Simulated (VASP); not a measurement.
# Co (P6_3/mmc) in VASP: single point with PBE

Aim: the single point of Co with PBE.

All numbers are computed with VASP 6.6.1; they aren't measurements. Logs are shortened: lines on timing, memory, paths and dates and some standing lists are left out, and cuts for length are marked.

## 1. The cell of the first run

Symmetry: P6_3/mmc, No. 194, hexagonal system. The conventional cell has a = 2.487 Å, b = 2.487 Å, c = 4.028 Å, α = 90.00°, β = 90.00°, γ = 120.00°. Co (site symmetry -6m2) has 12 Co at 2.47 to 2.49 Å within 3.3 Å.

## 2. Single point, PBE, collinear spin, ferromagnetic start

File INCAR:

```
PREC = Accurate ; ENCUT = 600
EDIFF = 1E-6 ; ISMEAR = 0
SIGMA = 0.1 ; LREAL = F
LASPH = T ; NELM = 200
ALGO = Normal ; ISIF = 2
LWAVE = F ; LCHARG = F
ISPIN = 2 ; MAGMOM = 1.74 1.74
LORBIT = 11 ; LMAXMIX = 4
GGA = PE ; NBANDS = 20
GGA_COMPAT = F
```

File KPOINTS:

```
Automatic mesh
0
Gamma
  9 9 6
```

File POSCAR:

```
Co
1.0
    2.4872813142      0.0000000000      0.0000000000
   -1.2436406571      2.1540488045      0.0000000000
    0.0000000000      0.0000000000      4.0278190313
Co
2
Direct
    0.3333333333      0.6666666667      0.2500000000
    0.6666666667      0.3333333333      0.7500000000
```

Potentials or basis: VASP PAW PBE potentials, release 64 (Co).

Launch:

```console
$ cat potpaw_PBE.64/Co/POTCAR > POTCAR
$ mpirun -np 1 vasp_std > vasp.out
```

OUTCAR:

```text
PREC = Accurate
   ENCUT = 600
   EDIFF = 1E-6
   ISMEAR = 0
   LREAL = F
   LASPH = T
   NELM = 200
   ISIF = 2
   ISPIN = 2
   LORBIT = 11
   GGA = PE

 ion  position               nearest neighbor table
   1  0.333  0.667  0.250-   2 2.47   2 2.47   2 2.47   2 2.47   2 2.47   2 2.47
   2  0.667  0.333  0.750-   1 2.47   1 2.47   1 2.47   1 2.47   1 2.47   1 2.47

  LATTYP: Found a hexagonal cell.
 ALAT       =     2.4872813142
 C/A-ratio  =     1.6193660959

  Lattice vectors:

 A1 = (   2.4872813142,   0.0000000000,   0.0000000000)
 A2 = (  -1.2436406571,   2.1540488045,   0.0000000000)
 A3 = (   0.0000000000,   0.0000000000,   4.0278190313)

Analysis of symmetry for initial positions (statically):
=====================================================================
 Subroutine PRICEL returns:
 Original cell was already a primitive cell.

 Routine SETGRP: Setting up the symmetry group for a
 hexagonal supercell.

 Subroutine GETGRP returns: Found 24 space group operations
 (whereof 12 operations were pure point group operations)
 out of a pool of 24 trial point group operations.

The static configuration has the point symmetry D_3d.
 The point group associated with its full space group is D_6h.

Analysis of symmetry for dynamics (positions and initial velocities):
=====================================================================
 Subroutine PRICEL returns:
 Original cell was already a primitive cell.

 Routine SETGRP: Setting up the symmetry group for a
 hexagonal supercell.

 Subroutine GETGRP returns: Found 24 space group operations
 (whereof 12 operations were pure point group operations)
 out of a pool of 24 trial point group operations.

The dynamic configuration has the point symmetry D_3d.
 The point group associated with its full space group is D_6h.

Analysis of structural, dynamic, and magnetic symmetry:
=====================================================================
 Subroutine PRICEL returns:
 Original cell was already a primitive cell.

 Routine SETGRP: Setting up the symmetry group for a
 hexagonal supercell.

 Subroutine GETGRP returns: Found 24 space group operations
 (whereof 12 operations were pure point group operations)
 out of a pool of 24 trial point group operations.

The overall configuration has the point symmetry D_3d.
 The point group associated with its full space group is D_6h.

 Subroutine INISYM returns: Found 24 space group operations
 (whereof 12 operations are pure point group operations),
 and found     1 'primitive' translations

----------------------------------------------------------------------------------------

                                     Primitive cell

  volume of cell :      21.5799

  direct lattice vectors                    reciprocal lattice vectors
     2.487281314  0.000000000  0.000000000     0.402045396  0.232121017  0.000000000
    -1.243640657  2.154048804  0.000000000     0.000000000  0.464242035  0.000000000
     0.000000000  0.000000000  4.027819031     0.000000000  0.000000000  0.248273319

  length of vectors
     2.487281314  2.487281314  4.027819031     0.464242035  0.464242035  0.248273319

  position of ions in fractional coordinates (direct lattice)
     0.333333333  0.666666667  0.250000000
     0.666666667  0.333333333  0.750000000

  ion indices of the primitive-cell ions
   primitive index   ion index
                 1           1
                 2           2

----------------------------------------------------------------------------------------

 KPOINTS: Automatic mesh

Automatic generation of k-mesh.
 Grid dimensions read from file:
 generate k-points for:    9    9    6

 Generating k-lattice:

  Cartesian coordinates                     Fractional coordinates (reciprocal lattice)
     0.044671711  0.025791224  0.000000000     0.111111111 -0.000000000  0.000000000
     0.000000000  0.051582448  0.000000000     0.000000000  0.111111111  0.000000000
     0.000000000  0.000000000  0.041378887     0.000000000  0.000000000  0.166666667

  Length of vectors
     0.051582448  0.051582448  0.041378887

  Shift w.r.t. Gamma in fractional coordinates (k-lattice)
     0.000000000  0.000000000  0.000000000

 Subroutine IBZKPT returns following result:
 ===========================================

 Found     48 irreducible k-points:

 Following reciprocal coordinates:
            Coordinates               Weight
  0.000000  0.000000  0.000000      1.000000
  0.111111  0.000000  0.000000      6.000000
  0.222222  0.000000  0.000000      6.000000
  0.333333  0.000000  0.000000      6.000000
  0.444444  0.000000  0.000000      6.000000
  0.111111  0.111111  0.000000      6.000000
[... 16 lines left out ...]
  0.333333  0.222222  0.166667     24.000000
  0.333333  0.333333  0.166667      4.000000
 [... further k-points ...]
   k-points           NKPTS =     48   k-points in BZ     NKDIM =     48   number of bands    NBANDS=     20
   number of dos      NEDOS =    301   number of ions     NIONS =      2
   total plane-waves  NPLWV =  12800
   dimension x,y,z NGX =    20 NGY =   20 NGZ =   32
   dimension x,y,z NGXF=    40 NGYF=   40 NGZF=   64
   ions per type =               2
   NGX,Y,Z   is equivalent  to a cutoff of  13.37, 13.37, 13.21 a.u.
   NGXF,Y,Z  is equivalent  to a cutoff of  26.74, 26.74, 26.42 a.u.
 SYSTEM =  unknown system
   PREC   = accura    normal or accurate (medium, high low for compatibility)
   ISTART =      0    job   : 0-new  1-cont  2-samecut
   ICHARG =      2    charge: 1-file 2-atom 10-const
   ISPIN  =      2    spin polarized calculation?
   LNONCOLLINEAR =      F non collinear calculations
   LSORBIT =      F    spin-orbit coupling
   LASPH  =      T    aspherical Exc in radial PAW
   ENCUT  =  600.0 eV  44.10 Ry    6.64 a.u.   4.97  4.97  8.04*2*pi/ulx,y,z
   NELM   =    200;   NELMIN=  2; NELMDL= -5     # of ELM steps
   EDIFF  = 0.1E-05   stopping-criterion for ELM
   LREAL  =      F    real-space projection
   EDIFFG = 0.1E-04   stopping-criterion for IOM
   NSW    =      0    number of steps for IOM
   IBRION =     -1    ionic relax: 0-MD 1-quasi-New 2-CG
   NFREE  =      0    steps in history (QN), initial steepest desc. (CG)
   ISIF   =      2    stress and relaxation
   ISYM   =      2    0-nonsym 1-usesym 2-fastsym
   POTIM  = 0.5000    time-step for ionic-motion
   TEBEG  =    0.0;   TEEND  =   0.0 temperature during run
   PSTRESS=    0.0 pullay stress
   NELECT =      18.0000    total number of electrons
   NUPDOWN=      -1.0000    fix difference up-down
   EMIN   =  10.00;   EMAX   =-10.00  energy-range for DOS
   EFERMI =   0.00;   METHOD = LEGACY
   ISMEAR =     0;   SIGMA  =   0.10  broadening in eV -4-tet -1-fermi 0-gaus
   EFERMI_NEDOS =   21; number of points for ismear=-14 and -15
   IALGO  =     38    algorithm
   IMIX   =      4    mixing-type and parameters
     AMIX     =   0.40;   BMIX     =  1.00
     AMIX_MAG =   1.60;   BMIX_MAG =  1.00
  volume/ion in A,a.u.               =      10.79        72.81
  Fermi-wavevector in a.u.,A,eV,Ry     =   1.541046  2.912154 32.311415  2.374822
  Thomas-Fermi vector in A             =   2.647047
   LORBIT       =     11    0 simple, 1 ext, 2 COOP (PROOUT), +10 PAW based schemes
   GGA     = PE    functional components
   LHFCALC =     F    Hartree Fock is set to
   AEXX    =    0.0000 exact exchange contribution
   IVDW    =     0    specifies the selected vdW correction
   LEPSILON=     F    determine dielectric tensor
   LRPA    =     F    only Hartree local field effects (RPA)
 spin polarized calculation
 Gauss-broadening in eV      SIGMA  =   0.10
  energy-cutoff  :      600.00
  volume of cell :       21.58
 maximum number of plane-waves:       756
 NGX is ok and might be reduce to    20

 number of electron      17.9999995 magnetization       3.0737848

 Free energy of the ion-electron system (eV)
  ---------------------------------------------------
  ext. energy  EPLUGINS =         0.00000000
  ---------------------------------------------------
  free energy    TOTEN  =       -14.07171075 eV

  energy without entropy =      -14.06189689  energy(sigma->0) =      -14.06680382

 E-fermi :  10.3381     XC(G=0): -13.4347

 val. band max:       10.3267911682   @ k =   0.0000   0.0000   0.1667
 cond. band min:      10.3395461683   @ k =   0.1111   0.1111   0.0000
 fundamental gap:      0.0127550001
 Fermi energy:        10.3381352271

 spin component 1

 k-point     1 :       0.0000    0.0000    0.0000
  band No.  band energies     occupation
      1       1.4034      1.00000
      2       5.2079      1.00000
      3       7.7493      1.00000
      4       7.7824      1.00000
      5       7.7824      1.00000
      6       8.0963      1.00000
[... 12 lines left out ...]
     19      36.3619      0.00000
     20      36.3619      0.00000

 k-point     2 :       0.1111    0.0000    0.0000
  band No.  band energies     occupation
      1       1.8351      1.00000
      2       5.4604      1.00000
      3       7.4523      1.00000
      4       7.9639      1.00000
      5       7.9835      1.00000
      6       8.0739      1.00000
[... 12 lines left out ...]
     19      36.7372      0.00000
     20      39.7089      0.00000
[... 465 lines left out ...]
      3       6.3935      1.00000
      4       6.7781      1.00000
      5       7.4730      1.00000
      6       7.7885      1.00000
[... 12 lines left out ...]
     19      31.3098      0.00000
     20      40.0828      0.00000

 k-point    24 :       0.3333    0.3333    0.1667
  band No.  band energies     occupation
      1       6.1454      1.00000
      2       6.4578      1.00000
      3       6.4578      1.00000
      4       6.7361      1.00000
      5       7.4858      1.00000
      6       7.4858      1.00000
[... 12 lines left out ...]
     19      28.2285      0.00000
     20      42.1886      0.00000

 [... further k-points ...]

 spin component 2

 k-point     1 :       0.0000    0.0000    0.0000
  band No.  band energies     occupation
      1       1.3800      1.00000
      2       6.1015      1.00000
      3       9.3192      1.00000
      4       9.3430      1.00000
      5       9.3430      1.00000
      6       9.7088      1.00000
[... 12 lines left out ...]
     19      36.6244      0.00000
     20      36.6244      0.00000

 k-point     2 :       0.1111    0.0000    0.0000
  band No.  band energies     occupation
      1       1.8139      1.00000
      2       6.3900      1.00000
      3       8.9507      1.00000
      4       9.1794      1.00000
      5       9.5459      1.00000
      6       9.5637      1.00000
[... 12 lines left out ...]
     19      36.6538      0.00000
     20      39.9556      0.00000
[... 465 lines left out ...]
      3       7.4680      1.00000
      4       7.8625      1.00000
      5       8.9049      1.00000
      6       9.1198      1.00000
[... 12 lines left out ...]
     19      31.5456      0.00000
     20      40.2425      0.00000

 k-point    24 :       0.3333    0.3333    0.1667
  band No.  band energies     occupation
      1       7.3863      1.00000
      2       7.5229      1.00000
      3       7.5229      1.00000
      4       7.6828      1.00000
      5       8.8615      1.00000
      6       8.8615      1.00000
[... 12 lines left out ...]
     19      28.5544      0.00000
     20      42.1641      0.00000

 [... further k-points ...]

------------------------ aborting loop because EDIFF is reached ----------------------------------------

  FORCE on cell =-STRESS in cart. coord.  units (eV):
  Direction    XX          YY          ZZ          XY          YZ          ZX
  --------------------------------------------------------------------------------------
  -------------------------------------------------------------------------------------
  Total       -0.0762004     -0.0762004     -0.0458055      0.0000000      0.0000000      0.0000000
  in kB       -5.6574106     -5.6574106     -3.4007779      0.0000000      0.0000000      0.0000000
  external PRESSURE =      -4.9051997 kB  Pullay stress =       0.0000000 kB

 VOLUME and BASIS-vectors are now :
 -----------------------------------------------------------------------------
  energy-cutoff  :      600.00
  volume of cell :       21.58
      direct lattice vectors                 reciprocal lattice vectors
     2.487281314  0.000000000  0.000000000     0.402045396  0.232121017  0.000000000
    -1.243640657  2.154048804  0.000000000     0.000000000  0.464242035  0.000000000
     0.000000000  0.000000000  4.027819031     0.000000000  0.000000000  0.248273319

 POSITION                                       TOTAL-FORCE (eV/Angst)
 -----------------------------------------------------------------------------------
     -0.00000      1.43603      1.00695        -0.000000     -0.000000      0.000000
      1.24364      0.71802      3.02086         0.000000      0.000000      0.000000
 -----------------------------------------------------------------------------------
    total drift:                                0.000000      0.000000     -0.000000

  FREE ENERGIE OF THE ION-ELECTRON SYSTEM (eV)
  ---------------------------------------------------
  free  energy   TOTEN  =       -14.0717107496 eV

  energy  without entropy=      -14.0618968866  energy(sigma->0) =      -14.06680382

 total charge

# of ion       s       p       d       tot
------------------------------------------
    1        0.489   0.522   7.275   8.285
    2        0.489   0.522   7.275   8.285
--------------------------------------------------
tot          0.978   1.043  14.549  16.570

 magnetization (x)

# of ion       s       p       d       tot
------------------------------------------
    1       -0.017  -0.057   1.632   1.558
    2       -0.017  -0.057   1.632   1.558
--------------------------------------------------
tot         -0.033  -0.114   3.263   3.116
```

It took 40 s on 1 thread of Intel Xeon 8481C, shared host; peak memory 0.17 GiB.

Results:

```
Free energy                                           : -14.0717 eV
Pressure                                              : -0.5 GPa
Net moment                                            : 3.07 μB per cell
Site moments                                          : Co +1.56 μB
Valence electrons inside the program's atomic spheres : Co 8.29
```

Levels at points of the mesh, in eV from the Fermi level:
Spin up:
```
           k point  band 8  band 9  band 10  band 11  band 12  band 13
(0.00, 0.00, 0.00)   -1.89   -1.89    -0.79    -0.79    -0.09     6.41
(0.00, 0.00, 0.50)   -2.62   -1.10    -1.10    -1.10    -1.10    15.06
```
Spin down:
```
           k point  band 5  band 6  band 7  band 8  band 9  band 10
(0.00, 0.00, 0.00)   -1.00   -0.63   -0.63   -0.19   -0.19    -0.16
(0.00, 0.00, 0.50)   -1.06   -1.06   -1.06   -1.06    0.69     0.69
```
